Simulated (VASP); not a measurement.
## CoSn2: single point with PBEsol

The system is CoSn2.

```xyz
6
Lattice="-3.1398 3.1398 2.6988 3.1398 -3.1398 2.6988 3.1398 3.1398 -2.6988" Properties=species:S:1:pos:R:3 pbc="T T T"
Co    0.0000    0.0000    1.3494
Co    0.0000    0.0000    4.0481
Sn    1.1576    4.2974    0.0000
Sn    2.0953    1.0445    0.0000
Sn    2.0953   -1.0445    2.6988
Sn    1.0445    2.0953    2.6988
```

This cell differs from its parent crystal: atom 3 (Sn) moved +0.160 Å along Cartesian [1 1 0].

```
Program             : VASP 6.6.1
Task                : single point
Functional          : PBEsol
Potentials or basis : VASP PAW PBE potentials, release 64 (Co, Sn_d)
Cutoff              : 600 eV
k mesh              : 12 × 12 × 12
Occupations         : gaussian, width 0.15 eV
Spin                : no spin polarisation
```

```json
{
 "Pressure": "0.7 GPa",
 "Largest force": "1.099 eV/Å",
 "Band gap on the k mesh": "zero (bands 37 and 38 overlap by 1.61 eV)"
}
```

Forces in eV/Å, atoms in the order of the input:
```
Co   0.041  0.041  0.000
Co   0.041  0.041  0.000
Sn  -0.777 -0.777  0.000
Sn   0.060  0.287  0.000
Sn   0.347  0.347  0.000
Sn   0.287  0.060  0.000
```

Stress tensor (GPa, compression positive):
```
 0.35 -0.28  0.00
-0.28  0.35  0.00
 0.00  0.00  1.29
```

Levels at points of the mesh, in eV from the Fermi level:
```csv
k point,band 33,band 34,band 35,band 36,band 37,band 38,band 39,band 40,band 41,band 42
"(0.00, 0.00, 0.00)",-1.94,-1.19,-1.17,-1.09,-0.63,-0.60,0.36,0.46,0.54,0.82
"(0.50, 0.00, 0.00)",-1.06,-0.99,-0.75,-0.74,0.14,0.26,1.96,2.01,3.20,3.36
"(0.50, 0.50, 0.00)",-1.45,-1.14,-0.95,-0.76,-0.60,0.68,0.79,1.39,2.99,3.83
"(0.00, 0.00, 0.50)",-1.42,-1.18,-1.01,-0.72,-0.62,0.73,0.92,1.39,3.04,3.42
"(0.50, 0.50, 0.50)",-0.87,-0.75,-0.71,0.16,0.27,1.87,2.53,2.72,2.81,2.90
```

Wall time 29 min on 1 thread of Intel Xeon 8259CL, with other jobs on the host, peak memory 1.2 GiB.

Caveat: the cell differs from its parent crystal (atom 3 (Sn) moved +0.160 Å along Cartesian [1 1 0]); the PAW data sets were made with another functional, which shifts forces and pressure a little; spin-orbit coupling is left out, which moves the levels of the heavy elements; the run has no spin polarisation. Spin polarisation is off, so any magnetic state and its effect on volume and gap are missing.
